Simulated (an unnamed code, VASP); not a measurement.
BeS in VASP and in the unnamed code

```
CELL_PARAMETERS angstrom
0.00000 2.39803 2.39803
2.39803 0.00000 2.39803
2.39803 2.39803 0.00000
ATOMIC_POSITIONS crystal
Be 0.00000 0.00000 0.00000
S 0.25000 0.25000 0.25000
```

Alike in both runs: functional LDA; k mesh 8 × 8 × 8; occupations gaussian, width 0.02 eV; no spin polarisation.

The unnamed code relaxed the structure, and its values are those at the end. VASP's run is a single point on that final structure, the one shown.

|  | VASP | unnamed code |
| --- | --- | --- |
| version | VASP 6.6.1 | unnamed code |
| potentials or method | VASP PAW LDA potentials, release 64 (Be, S), cutoff 600 eV | scalar-relativistic, plane waves, PAW |
| valence electrons in the cell | 8 | 8 |

The unnamed code gave:

| Quantity | Value |
| --- | --- |
| gap on the k mesh at the Fermi level (eV) | 2.83 |
| least direct gap on the mesh (eV) | 5.50 |
| pressure (GPa) | 0.0 |

Problem. Estimate VASP's values.

Solution. gap on the k mesh at the Fermi level (eV): 2.83; least direct gap on the mesh (eV): 5.53; pressure (GPa): 0.1.

LDA's correlation is that of Perdew and Zunger in VASP and of Perdew and Wang (1992) in the unnamed code.

Run times:

|  | VASP | unnamed code |
| --- | --- | --- |
| wall time | not given | 3.3 s |
| run on | 1 core | 4 threads |
| processor | Intel Xeon 8259CL | AMD EPYC 7R43 (Zen 3) |
| launch command | `mpirun -np 1 vasp_std > vasp.out` | `dft run input.yaml --threads 4 --pin off --max-ram 12288MiB --backend cpu --events-out ev --progress --plain --runs-dir out` |

Each run was timed once on a shared host, so it is rough. The unnamed code's time covers its whole relaxation, of 5 steps. The unnamed code was a development build. These times show the scale of the cost.
